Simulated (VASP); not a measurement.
# TaNbN2: single point with PBE

TaNbN2:

```
Ta Nb N
1.0
     0.00000    3.28579    3.77095
     2.23882    0.00000    3.77095
     2.23882    3.28579    0.00000
Ta Nb N
1 1 2
Direct
  0.11423 0.11423 0.88577
  0.83608 0.83608 0.16392
  0.23617 0.65227 0.34773
  0.65227 0.23617 0.76383
```

```
Program                : VASP 6.6.1
Task                   : single point
Functional             : PBE
Potentials or basis    : VASP PAW PBE potentials, release 64 (Ta_pv, Nb_sv, N)
Cutoff                 : 520 eV
k mesh                 : 6 × 6 × 6
Occupations            : gaussian, width 0.1 eV
Spin                   : no spin polarisation
Dipole correction      : no
Further INCAR settings : ALGO = Normal; EDIFF = 1e-06; NBANDS = 25
```

```
Pressure               : 9.3 GPa
Largest force          : 9.579 eV/Å
Band gap on the k mesh : zero (band 17 reaches 8.00 eV, above the bottom of band 18 at 7.02 eV)
```

Forces on the atoms (eV/Å):
```
Ta   0.000  0.000  8.370
Nb   0.000  0.000 -9.579
N    0.000 -0.254  0.605
N    0.000  0.254  0.605
```

Stress tensor (GPa, compression positive):
```
  2.60   0.00   0.00
  0.00 -25.33   0.00
  0.00   0.00  50.74
```

Levels at points of the mesh, in eV from the Fermi level:
| k point | band 14 | band 15 | band 16 | band 17 | band 18 | band 19 | band 20 | band 21 |
| --- | --- | --- | --- | --- | --- | --- | --- | --- |
| (0.00, 0.00, 0.00) | -1.58 | -1.37 | -1.33 | -1.16 | -0.12 | 0.79 | 1.33 | 1.90 |
| (0.50, 0.00, 0.00) | -2.91 | -2.60 | -1.49 | -0.82 | -0.15 | 0.93 | 1.32 | 2.35 |
| (0.50, 0.50, 0.00) | -3.29 | -1.56 | -1.46 | -0.15 | 1.00 | 1.26 | 2.74 | 2.83 |
| (0.50, 0.00, 0.50) | -2.49 | -1.26 | -0.04 | 0.79 | 0.87 | 1.04 | 1.08 | 1.34 |
| (0.00, 0.50, 0.50) | -2.90 | -2.08 | -1.64 | -0.39 | 0.86 | 1.59 | 1.83 | 2.34 |

It took 63 s on 1 thread of Intel Xeon 6975P-C, on a shared host, peak memory 0.24 GiB.

Caveat: spin-orbit coupling is left out, which moves the levels of the heavy elements; forces of over 1 eV/Å act on the atoms, so gaps and moduli don't describe the material at rest.
